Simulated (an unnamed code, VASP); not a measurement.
## One calculation of MgS, two programs

```xyz
4
Lattice="3.8675 0.0000 0.0000 -1.9337 3.3493 0.0000 0.0000 0.0000 6.6872" Properties=species:S:1:pos:R:3 pbc="T T T"
Mg    0.0000    2.2329    0.0336
Mg    1.9337    1.1164    3.3772
S     0.0000    2.2329    2.4741
S     1.9337    1.1164    5.8176
```

Change from the starting cell: epitaxial_xy strain -4.0%.

Alike in both runs: task single point; functional HSE06; k mesh 6 × 6 × 4; no spin polarisation.

|  | VASP | unnamed code |
| --- | --- | --- |
| version | VASP 6.6.1 | unnamed code |
| potentials or method | VASP PAW PBE potentials, release 64 (Mg, S) | plane waves, PAW |
| plane-wave cutoff (eV) | 520 | 420 |
| occupations | gaussian, width 0.01 eV | fixed |
| valence electrons in the cell | 16 | 32 |

VASP gave:

- gap on the k mesh at the Fermi level (eV): 4.59
- pressure (GPa): 2.8
- traceless stress, the component that is largest in VASP (GPa): -2.94
- rms of the force components (eV/Å): 0.003

Task: Estimate the unnamed code's values.

Result: gap on the k mesh at the Fermi level (eV): 4.61; pressure (GPa): 3.0; traceless stress, the component that is largest in VASP (GPa): -2.94; rms of the force components (eV/Å): 0.002.

Atom by atom the forces differ by 0.001 eV/Å (rms over components). VASP's potentials hold 16 valence electrons a cell and the unnamed code's 32, so a difference there can come from the potentials and not from the codes. The unnamed code's warnings: stress exchange threshold loose, stress scf threshold loose.

Run times:

|  | VASP | unnamed code |
| --- | --- | --- |
| wall time | not given | 64 s |
| run on | 1 core | 2 threads |
| processor | virtual AMD Turin | Arm Neoverse V2 |
| launch command | `mpirun -np 1 vasp_std > vasp.out` | `dft run input.yaml --threads 2 --pin off --max-ram 2211MiB --backend cpu --events-out ev --progress --plain --runs-dir out` |

Each time is that of a single run on a host shared with other jobs, which can slow it. A time includes anything else that the run computed. The unnamed code was a development build.
